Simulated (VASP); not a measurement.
Crystal: Ga3BSb2.

```
CELL_PARAMETERS angstrom
6.28626 0.00000 0.00000
-3.14313 5.44406 0.00000
0.00000 0.00000 3.45238
ATOMIC_POSITIONS crystal
Ga 0.00000 0.50000 0.50000
Ga 0.50000 0.00000 0.50000
Ga 0.50000 0.50000 0.50000
B 0.00000 0.00000 0.00000
Sb 0.66667 0.33333 0.00000
Sb 0.33333 0.66667 0.00000
```

The cell was generated, and may not be a known phase.

| Item | Value |
| --- | --- |
| Program | VASP 6.6.1 |
| Task | relaxation of cell and atoms |
| Functional | PBE |
| Potentials or basis | VASP PAW PBE potentials, release 64 (Ga_d, B, Sb_d_GW) |
| Cutoff | 560 eV |
| k mesh | 3 × 3 × 6 |
| Occupations | gaussian, width 0.1 eV |
| Spin | no spin polarisation |

At the start: pressure 29.2 GPa; volume 19.69 Å³/atom.

Question: Where does the relaxation end?

Answer: Over 22 steps the energy falls by 831.9 meV/atom and the volume is 22.66 Å³/atom (+15.0 %); space group P6/mmm (No. 191, to 0.1 Å) before and after.

The path:
| step | energy change (eV) | largest force (eV/Å) | pressure (GPa) | volume (Å³) |
| --- | --- | --- | --- | --- |
| 1 | 0.0000 | 0.0000 | 29.16 | 118.15 |
| 2 | -3.1358 | 0.0000 | -3.39 | 190.28 |
| 3 | -3.3977 | 0.0000 | 0.47 | 165.47 |
| 4 | -3.4034 | 0.0000 | -0.34 | 169.14 |
| 5 | -3.4037 | 0.0000 | -0.10 | 168.00 |
| 6 | -3.4231 | 0.0000 | -0.17 | 167.30 |
| 7 | -3.4769 | 0.0000 | -0.37 | 165.07 |
| 8 | -3.6013 | 0.0000 | -0.23 | 160.10 |
| 9 | -4.0542 | 0.0000 | -0.97 | 148.31 |
| 10 | -4.3095 | 0.0000 | 11.35 | 119.21 |
| 11 | -4.1880 | 0.0000 | -0.34 | 142.96 |
| 12 | -4.8313 | 0.0000 | 2.12 | 131.53 |
| 13 | -4.8116 | 0.0000 | 5.70 | 125.46 |
| 14 | -4.8762 | 0.0000 | 4.03 | 128.12 |
| 15 | -4.8644 | 0.0000 | 4.65 | 127.12 |
| 16 | -4.8708 | 0.0000 | 4.62 | 127.17 |
| 17 | -4.8717 | 0.0000 | 4.60 | 127.20 |
| 18 | -4.8813 | 0.0000 | 4.39 | 127.54 |
| 19 | -4.9076 | 0.0000 | 3.79 | 128.57 |
| 20 | -4.9491 | 0.0000 | 2.62 | 130.65 |
| 21 | -4.9895 | 0.0000 | 0.50 | 134.87 |
| 22 | -4.9912 | 0.0000 | 0.01 | 135.93 |

Final structure:
```yaml
crystal:
  lattice:
    - [5.34527, 0.00000, 0.00000]
    - [-2.67263, 4.62914, 0.00000]
    - [0.00000, 0.00000, 5.49350]
  atoms:
    - { symbol: Ga, position: [0.00000, 0.50000, 0.50000] }
    - { symbol: Ga, position: [0.50000, 0.00000, 0.50000] }
    - { symbol: Ga, position: [0.50000, 0.50000, 0.50000] }
    - { symbol: B, position: [0.00000, 0.00000, 0.00000] }
    - { symbol: Sb, position: [0.66667, 0.33333, 0.00000] }
    - { symbol: Sb, position: [0.33333, 0.66667, 0.00000] }
```

Caveat: the k points lie up to 0.45 Å⁻¹ apart in the final cell, too coarse for converged energies and pressures of a metal; the volume moved by over 15 % at a fixed basis, so the end points are rough.

Run time: the PBE cell relaxation behind this (6 atoms in its input) took 45 min of wall time on one MPI rank of AMD EPYC 7R43 (Zen 3). Command: `mpirun -np 1 vasp_std > vasp.out`. The host was shared with other jobs.
